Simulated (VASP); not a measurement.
**Si4Ge3: single point with PBE**

Si4Ge3:

```
CELL_PARAMETERS angstrom
5.15077 0.00000 0.00000
0.00000 5.15077 0.00000
0.00000 0.00000 5.15077
ATOMIC_POSITIONS crystal
Si 0.68505 0.68505 0.68505
Si 0.31495 0.31495 0.68505
Si 0.31495 0.68505 0.31495
Si 0.68505 0.31495 0.31495
Ge 0.00000 0.00000 0.50000
Ge 0.50000 0.00000 0.00000
Ge 0.00000 0.50000 0.00000
```

The cell was generated, and may not be a known phase.

| Quantity | Value |
| --- | --- |
| Program | VASP 6.6.1 |
| Task | single point |
| Functional | PBE |
| Potentials or basis | VASP PAW PBE potentials, release 64 (Si, Ge_d) |
| Cutoff | 500 eV |
| k mesh | 3 × 3 × 3 |
| Occupations | gaussian, width 0.2 eV |
| Spin | no spin polarisation |

```
Pressure               : -0.1 GPa
Largest force          : 0.004 eV/Å
Band gap on the k mesh : zero (bands 29 and 30 overlap by 0.19 eV)
```

Forces in eV/Å, atoms in the order of the input:
```
Si   0.002  0.002  0.002
Si  -0.002 -0.002  0.002
Si  -0.002  0.002 -0.002
Si   0.002 -0.002 -0.002
Ge   0.000  0.000  0.000
Ge   0.000  0.000  0.000
Ge   0.000  0.000  0.000
```

Levels at points of the mesh, in eV from the Fermi level:
```
           k point  band 27  band 28  band 29  band 30  band 31  band 32
(0.00, 0.00, 0.00)    -1.31    -1.31    -0.02    -0.02     1.25     1.25
```

Wall time 28 s on 1 thread of Intel Xeon 8481C, on a shared host, peak memory 0.23 GiB.

Caveat: the k points lie up to 0.41 Å⁻¹ apart; semilocal functionals underestimate gaps, and a narrow one can read as zero.
